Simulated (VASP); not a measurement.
# Li2O3 (Pn-3m) in VASP: single point with PBE

Aim: the single point of Li2O3 with PBE.

All numbers are computed with VASP 6.6.1; they aren't measurements. Logs are shortened: lines on timing, memory, paths and dates and some standing lists are left out, and cuts for length are marked.

## (1) The cell of the first run

It takes space group Pn-3m (No. 224, cubic). The conventional cell has a = 4.444 Å, b = 4.444 Å, c = 4.444 Å, α = 90.00°, β = 90.00°, γ = 90.00°. Li (site symmetry -3m) has 6 O at 1.92 Å within 2.6 Å. O (site symmetry -42m) has 4 Li at 1.92 Å and 4 O at 2.22 Å within 2.6 Å.

## (2) Single point, PBE

INCAR

```
ALGO = Normal ; EDIFF = 1E-7
ENCUT = 520 ; GGA = PE
ISIF = 2 ; ISMEAR = -1
KPAR = 4 ; LASPH = T
LCHARG = F ; LREAL = F
LWAVE = F ; NBANDS = 35
NELM = 100 ; PREC = Accurate
SIGMA = 0.06122561905347299
```

KPOINTS

```
k-points
0
Gamma
  24 24 24
```

POSCAR

```
Li2O3
1.0
    4.4438503839      0.0000000000      0.0000000000
    0.0000000000      4.4438503839      0.0000000000
    0.0000000000      0.0000000000      4.4438503839
Li O
4 6
Direct
    0.2500000000      0.2500000000      0.2500000000
    0.7500000000      0.7500000000      0.2500000000
    0.7500000000      0.2500000000      0.7500000000
    0.2500000000      0.7500000000      0.7500000000
    0.5000000000      0.0000000000      0.0000000000
    0.0000000000      0.5000000000      0.0000000000
    0.0000000000      0.0000000000      0.5000000000
    0.5000000000      0.5000000000      0.0000000000
    0.5000000000      0.0000000000      0.5000000000
    0.0000000000      0.5000000000      0.5000000000
```

Potentials or basis: VASP PAW PBE potentials, release 64 (Li_sv, O).

The run is started by

```sh
$ cat potpaw_PBE.64/Li_sv/POTCAR potpaw_PBE.64/O/POTCAR > POTCAR
$ mpirun -np 4 vasp_std > vasp.out
```

OUTCAR:

```text
EDIFF = 1E-7
   ENCUT = 520
   GGA = PE
   ISIF = 2
   ISMEAR = -1
   LASPH = T
   LREAL = F
   NELM = 100
   PREC = Accurate

 ion  position               nearest neighbor table
   1  0.250  0.250  0.250-   5 1.92   6 1.92   7 1.92   8 1.92   9 1.92  10 1.92
   2  0.750  0.750  0.250-   5 1.92   6 1.92   7 1.92   8 1.92   9 1.92  10 1.92
   3  0.750  0.250  0.750-   5 1.92   6 1.92   7 1.92   8 1.92   9 1.92  10 1.92
   4  0.250  0.750  0.750-   5 1.92   6 1.92   7 1.92   8 1.92   9 1.92  10 1.92
   5  0.500  0.000  0.000-   1 1.92   2 1.92   3 1.92   4 1.92
   6  0.000  0.500  0.000-   1 1.92   2 1.92   3 1.92   4 1.92
   7  0.000  0.000  0.500-   1 1.92   2 1.92   3 1.92   4 1.92
   8  0.500  0.500  0.000-   1 1.92   2 1.92   3 1.92   4 1.92
   9  0.500  0.000  0.500-   1 1.92   2 1.92   3 1.92   4 1.92
  10  0.000  0.500  0.500-   1 1.92   2 1.92   3 1.92   4 1.92

  LATTYP: Found a simple cubic cell.
 ALAT       =     4.4438503839

  Lattice vectors:

 A1 = (   4.4438503839,   0.0000000000,   0.0000000000)
 A2 = (   0.0000000000,   4.4438503839,   0.0000000000)
 A3 = (   0.0000000000,   0.0000000000,   4.4438503839)

Analysis of symmetry for initial positions (statically):
=====================================================================
 Subroutine PRICEL returns:
 Original cell was already a primitive cell.

 Routine SETGRP: Setting up the symmetry group for a
 simple cubic supercell.

 Subroutine GETGRP returns: Found 48 space group operations
 (whereof 24 operations were pure point group operations)
 out of a pool of 48 trial point group operations.

The static configuration has the point symmetry T_d .
 The point group associated with its full space group is O_h .

Analysis of symmetry for dynamics (positions and initial velocities):
=====================================================================
 Subroutine PRICEL returns:
 Original cell was already a primitive cell.

 Routine SETGRP: Setting up the symmetry group for a
 simple cubic supercell.

 Subroutine GETGRP returns: Found 48 space group operations
 (whereof 24 operations were pure point group operations)
 out of a pool of 48 trial point group operations.

The dynamic configuration has the point symmetry T_d .
 The point group associated with its full space group is O_h .

 Subroutine INISYM returns: Found 48 space group operations
 (whereof 24 operations are pure point group operations),
 and found     1 'primitive' translations

----------------------------------------------------------------------------------------

                                     Primitive cell

  volume of cell :      87.7563

  direct lattice vectors                    reciprocal lattice vectors
     4.443850384  0.000000000  0.000000000     0.225030078  0.000000000  0.000000000
     0.000000000  4.443850384  0.000000000     0.000000000  0.225030078  0.000000000
     0.000000000  0.000000000  4.443850384     0.000000000  0.000000000  0.225030078

  length of vectors
     4.443850384  4.443850384  4.443850384     0.225030078  0.225030078  0.225030078

  position of ions in fractional coordinates (direct lattice)
     0.250000000  0.250000000  0.250000000
     0.750000000  0.750000000  0.250000000
     0.750000000  0.250000000  0.750000000
     0.250000000  0.750000000  0.750000000
     0.500000000  0.000000000  0.000000000
     0.000000000  0.500000000  0.000000000
     0.000000000  0.000000000  0.500000000
     0.500000000  0.500000000  0.000000000
     0.500000000  0.000000000  0.500000000
     0.000000000  0.500000000  0.500000000

  ion indices of the primitive-cell ions
   primitive index   ion index
                 1           1
                 2           2
                 3           3
                 4           4
                 5           5
                 6           6
                 7           7
                 8           8
                 9           9
                10          10

----------------------------------------------------------------------------------------

 KPOINTS: k-points

Automatic generation of k-mesh.
 Grid dimensions read from file:
 generate k-points for:   24   24   24

 Generating k-lattice:

  Cartesian coordinates                     Fractional coordinates (reciprocal lattice)
     0.009376253  0.000000000  0.000000000     0.041666667  0.000000000  0.000000000
     0.000000000  0.009376253  0.000000000     0.000000000  0.041666667  0.000000000
     0.000000000  0.000000000  0.009376253     0.000000000  0.000000000  0.041666667

  Length of vectors
     0.009376253  0.009376253  0.009376253

  Shift w.r.t. Gamma in fractional coordinates (k-lattice)
     0.000000000  0.000000000  0.000000000

 Subroutine IBZKPT returns following result:
 ===========================================

 Found    455 irreducible k-points:

 Following reciprocal coordinates:
            Coordinates               Weight
  0.000000  0.000000  0.000000      1.000000
  0.041667  0.000000  0.000000      6.000000
  0.083333  0.000000  0.000000      6.000000
  0.125000  0.000000  0.000000      6.000000
  0.166667  0.000000  0.000000      6.000000
  0.208333  0.000000  0.000000      6.000000
[... 16 lines left out ...]
  0.416667  0.041667  0.000000     24.000000
  0.458333  0.041667  0.000000     24.000000
 [... further k-points ...]
   k-points           NKPTS =    455   k-points in BZ     NKDIM =    455   number of bands    NBANDS=     35
   number of dos      NEDOS =    301   number of ions     NIONS =     10
   total plane-waves  NPLWV =  46656
   dimension x,y,z NGX =    36 NGY =   36 NGZ =   36
   dimension x,y,z NGXF=    72 NGYF=   72 NGZF=   72
   ions per type =               4   6
   NGX,Y,Z   is equivalent  to a cutoff of  13.47, 13.47, 13.47 a.u.
   NGXF,Y,Z  is equivalent  to a cutoff of  26.94, 26.94, 26.94 a.u.
 SYSTEM =  unknown system
   PREC   = accura    normal or accurate (medium, high low for compatibility)
   ISTART =      0    job   : 0-new  1-cont  2-samecut
   ICHARG =      2    charge: 1-file 2-atom 10-const
   ISPIN  =      1    spin polarized calculation?
   LNONCOLLINEAR =      F non collinear calculations
   LSORBIT =      F    spin-orbit coupling
   LASPH  =      T    aspherical Exc in radial PAW
   ENCUT  =  520.0 eV  38.22 Ry    6.18 a.u.   8.26  8.26  8.26*2*pi/ulx,y,z
   NELM   =    100;   NELMIN=  2; NELMDL= -5     # of ELM steps
   EDIFF  = 0.1E-06   stopping-criterion for ELM
   LREAL  =      F    real-space projection
   EDIFFG = 0.1E-05   stopping-criterion for IOM
   NSW    =      0    number of steps for IOM
   IBRION =     -1    ionic relax: 0-MD 1-quasi-New 2-CG
   NFREE  =      0    steps in history (QN), initial steepest desc. (CG)
   ISIF   =      2    stress and relaxation
   ISYM   =      2    0-nonsym 1-usesym 2-fastsym
   POTIM  = 0.5000    time-step for ionic-motion
   TEBEG  =    0.0;   TEEND  =   0.0 temperature during run
   PSTRESS=    0.0 pullay stress
   NELECT =      48.0000    total number of electrons
   NUPDOWN=      -1.0000    fix difference up-down
   EMIN   =  10.00;   EMAX   =-10.00  energy-range for DOS
   EFERMI =   0.00;   METHOD = LEGACY
   ISMEAR =    -1;   SIGMA  =   0.06  broadening in eV -4-tet -1-fermi 0-gaus
   EFERMI_NEDOS =   21; number of points for ismear=-14 and -15
   IALGO  =     38    algorithm
   IMIX   =      4    mixing-type and parameters
     AMIX     =   0.40;   BMIX     =  1.00
     AMIX_MAG =   1.60;   BMIX_MAG =  1.00
  volume/ion in A,a.u.               =       8.78        59.22
  Fermi-wavevector in a.u.,A,eV,Ry     =   1.338841  2.530043 24.388394  1.792496
  Thomas-Fermi vector in A             =   2.467280
   LORBIT       =      0    0 simple, 1 ext, 2 COOP (PROOUT), +10 PAW based schemes
   GGA     = PE    functional components
   LHFCALC =     F    Hartree Fock is set to
   AEXX    =    0.0000 exact exchange contribution
   IVDW    =     0    specifies the selected vdW correction
   LEPSILON=     F    determine dielectric tensor
   LRPA    =     F    only Hartree local field effects (RPA)
 non-spin polarized calculation
  energy-cutoff  :      520.00
  volume of cell :       87.76
 maximum number of plane-waves:      2392
 NGX is ok and might be reduce to    36

 number of electron      47.9999988 magnetization

 Free energy of the ion-electron system (eV)
  ---------------------------------------------------
  ext. energy  EPLUGINS =         0.00000000
  ---------------------------------------------------
  free energy    TOTEN  =       -42.50365795 eV

  energy without entropy =      -42.45833455  energy(sigma->0) =      -42.48099625

 E-fermi :   0.4602     XC(G=0): -10.0386

 val. band max:        0.4596053818   @ k =   0.4583   0.3333   0.1250
 cond. band min:       0.4604099341   @ k =   0.3750   0.3333   0.2917
 fundamental gap:      0.0008045523
 Fermi energy:         0.4601662617

 k-point     1 :       0.0000    0.0000    0.0000
  band No.  band energies     occupation
      1     -41.5584      2.00000
      2     -41.5189      2.00000
      3     -41.5189      2.00000
      4     -41.5189      2.00000
      5     -17.7397      2.00000
      6     -16.8130      2.00000
[... 27 lines left out ...]
     34      15.9331      0.00000
     35      15.9331      0.00000

 k-point     2 :       0.0417    0.0000    0.0000
  band No.  band energies     occupation
      1     -41.5581      2.00000
      2     -41.5191      2.00000
      3     -41.5189      2.00000
      4     -41.5189      2.00000
      5     -17.7352      2.00000
      6     -16.8163      2.00000
[... 27 lines left out ...]
     34      15.9402      0.00000
     35      15.9590      0.00000

 k-point     3 :       0.0833    0.0000    0.0000
  band No.  band energies     occupation
      1     -41.5576      2.00000
      2     -41.5197      2.00000
      3     -41.5189      2.00000
      4     -41.5189      2.00000
      5     -17.7228      2.00000
      6     -16.8266      2.00000
[... 27 lines left out ...]
     34      15.9664      0.00000
     35      16.0341      0.00000

 k-point     4 :       0.1250    0.0000    0.0000
  band No.  band energies     occupation
      1     -41.5567      2.00000
      2     -41.5205      2.00000
      3     -41.5190      2.00000
      4     -41.5190      2.00000
      5     -17.7025      2.00000
      6     -16.8434      2.00000
[... 27 lines left out ...]
     34      15.9711      0.00000
     35      16.1525      0.00000

 k-point     5 :       0.1667    0.0000    0.0000
  band No.  band energies     occupation
      1     -41.5556      2.00000
      2     -41.5216      2.00000
      3     -41.5189      2.00000
      4     -41.5189      2.00000
      5     -17.6745      2.00000
      6     -16.8668      2.00000
[... 638 lines left out ...]
 k-point    22 :       0.3750    0.0417    0.0000
  band No.  band energies     occupation
      1     -41.5458      2.00000
      2     -41.5309      2.00000
      3     -41.5191      2.00000
      4     -41.5190      2.00000
      5     -17.4353      2.00000
      6     -17.0720      2.00000
[... 27 lines left out ...]
     34      14.9130      0.00000
     35      16.4468      0.00000

 k-point    23 :       0.4167    0.0417    0.0000
  band No.  band energies     occupation
      1     -41.5434      2.00000
      2     -41.5333      2.00000
      3     -41.5191      2.00000
      4     -41.5190      2.00000
      5     -17.3753      2.00000
      6     -17.1290      2.00000
[... 27 lines left out ...]
     34      14.6152      0.00000
     35      16.6135      0.00000

 k-point    24 :       0.4583    0.0417    0.0000
  band No.  band energies     occupation
      1     -41.5409      2.00000
      2     -41.5358      2.00000
      3     -41.5191      2.00000
      4     -41.5191      2.00000
      5     -17.3134      2.00000
      6     -17.1890      2.00000
[... 27 lines left out ...]
     34      14.4031      0.00000
     35      16.7475      0.00000

 [... further k-points ...]

------------------------ aborting loop because EDIFF is reached ----------------------------------------

  FORCE on cell =-STRESS in cart. coord.  units (eV):
  Direction    XX          YY          ZZ          XY          YZ          ZX
  --------------------------------------------------------------------------------------
  -------------------------------------------------------------------------------------
  Total        0.9084692      0.9084692      0.9084692      0.0000000      0.0000000     -0.0000000
  in kB       16.5860323     16.5860323     16.5860323      0.0000000      0.0000000     -0.0000000
  external PRESSURE =      16.5860323 kB  Pullay stress =       0.0000000 kB

 VOLUME and BASIS-vectors are now :
 -----------------------------------------------------------------------------
  energy-cutoff  :      520.00
  volume of cell :       87.76
      direct lattice vectors                 reciprocal lattice vectors
     4.443850384  0.000000000  0.000000000     0.225030078  0.000000000  0.000000000
     0.000000000  4.443850384  0.000000000     0.000000000  0.225030078  0.000000000
     0.000000000  0.000000000  4.443850384     0.000000000  0.000000000  0.225030078

 POSITION                                       TOTAL-FORCE (eV/Angst)
 -----------------------------------------------------------------------------------
      1.11096      1.11096      1.11096         0.000000     -0.000000     -0.000000
      3.33289      3.33289      1.11096         0.000000     -0.000000      0.000000
      3.33289      1.11096      3.33289        -0.000000      0.000000      0.000000
      1.11096      3.33289      3.33289         0.000000      0.000000     -0.000000
      2.22193      0.00000      0.00000        -0.000000      0.000000      0.000000
      0.00000      2.22193      0.00000        -0.000000     -0.000000      0.000000
      0.00000      0.00000      2.22193         0.000000      0.000000      0.000000
      2.22193      2.22193      0.00000        -0.000000     -0.000000      0.000000
      2.22193      0.00000      2.22193         0.000000      0.000000     -0.000000
      0.00000      2.22193      2.22193         0.000000      0.000000     -0.000000
 -----------------------------------------------------------------------------------
    total drift:                               -0.000000      0.000000     -0.000000

  FREE ENERGIE OF THE ION-ELECTRON SYSTEM (eV)
  ---------------------------------------------------
  free  energy   TOTEN  =       -42.5036579474 eV

  energy  without entropy=      -42.4583345467  energy(sigma->0) =      -42.48099625
```

Run time: 7.8 min. Hardware: 4 MPI ranks of Oxide Virtual Turin-like, shared host; peak memory 0.88 GiB.

Results:

- Free energy: -42.5037 eV
- Band gap on the k mesh: zero (bands 24 and 25 overlap by 2.48 eV)

Caveat: the cutoff is under 1.25 times the usual one of these potentials, so pressure, stress and relaxed cells hold a basis-set (Pulay) error.
